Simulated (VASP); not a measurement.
Wanted: the native input for a VASP 6.6.1 run.

```yaml
Task: single point
Functional: r2SCAN
Potentials_or_basis: VASP PAW PBE potentials, release 64 (Hg, Te)
Cutoff: 520 eV
k_mesh: 6 × 6 × 4
Occupations: gaussian, width 0.05 eV
Spin: no spin polarisation
Dipole_correction: no
Further_INCAR_settings: ALGO = Normal; EDIFF = 1e-06; NBANDS = 36
```

The system is HgTe.

```
Hg Te
1.0
     4.65544    0.00000    0.00000
    -2.32772    4.03173    0.00000
     0.00000    0.00000   10.42319
Hg Te
3 3
Direct
  0.31614 0.31614 0.00000
  0.00000 0.68386 0.66667
  0.68386 0.00000 0.33333
  0.48557 0.48557 0.50000
  0.00000 0.51443 0.16667
  0.51443 0.00000 0.83333
```

One way to write it, as run:

POSCAR

```
HgTe
1.0
    4.6554375016      0.0000000000      0.0000000000
   -2.3277187508      4.0317271421      0.0000000000
    0.0000000000      0.0000000000     10.4231886400
Hg Te
3 3
Direct
    0.3161415300      0.3161415300      0.0000000000
    0.0000000000      0.6838584700      0.6666666667
    0.6838584700      0.0000000000      0.3333333333
    0.4855709500      0.4855709500      0.5000000000
    0.0000000000      0.5144290500      0.1666666667
    0.5144290500      0.0000000000      0.8333333333
```

INCAR.step1

```
  PREC = Accurate
  ENCUT = 520
  ISMEAR = 0
  SIGMA = 0.05
  LREAL = False
  LASPH = True
  NELM = 100
  NBANDS = 36
  GGA = PE
  ALGO = Normal
  EDIFF = 1E-4
  LWAVE = True
  LCHARG = False
```

INCAR.step2

```
  PREC = Accurate
  ENCUT = 520
  EDIFF = 1E-6
  ISMEAR = 0
  SIGMA = 0.05
  LREAL = False
  LASPH = True
  NELM = 100
  ALGO = Normal
  ISIF = 2
  LWAVE = False
  LCHARG = False
  METAGGA = R2SCAN
  LMIXTAU = True
  NBANDS = 36
  ISTART = 1
```

KPOINTS

```
regular mesh
0
Gamma
  6 6 4
```

Potentials or basis: VASP PAW PBE potentials, release 64 (Hg, Te).

Run with:

```console
$ cat potpaw_PBE.64/Hg/POTCAR potpaw_PBE.64/Te/POTCAR > POTCAR
$ cp INCAR.step1 INCAR
$ mpirun -np 1 vasp_std > vasp.out
$ cp INCAR.step2 INCAR
$ mpirun -np 1 vasp_std > vasp.out
```

It gave:

* Pressure: 0.0 GPa
* Largest force: 0.006 eV/Å
* Band gap on the k mesh: 0.85 eV (least direct gap 1.03 eV)

Caveat: the PAW data sets were made with another functional, which shifts forces and pressure a little; spin-orbit coupling is left out, which moves the levels of the heavy elements.

Run time: 8.2 min on 1 thread of Intel(R) Xeon(R) Platinum 8259CL CPU @ 2.50GHz (Skylake/Cascade Lake) (shared host), peak memory 0.42 GiB.
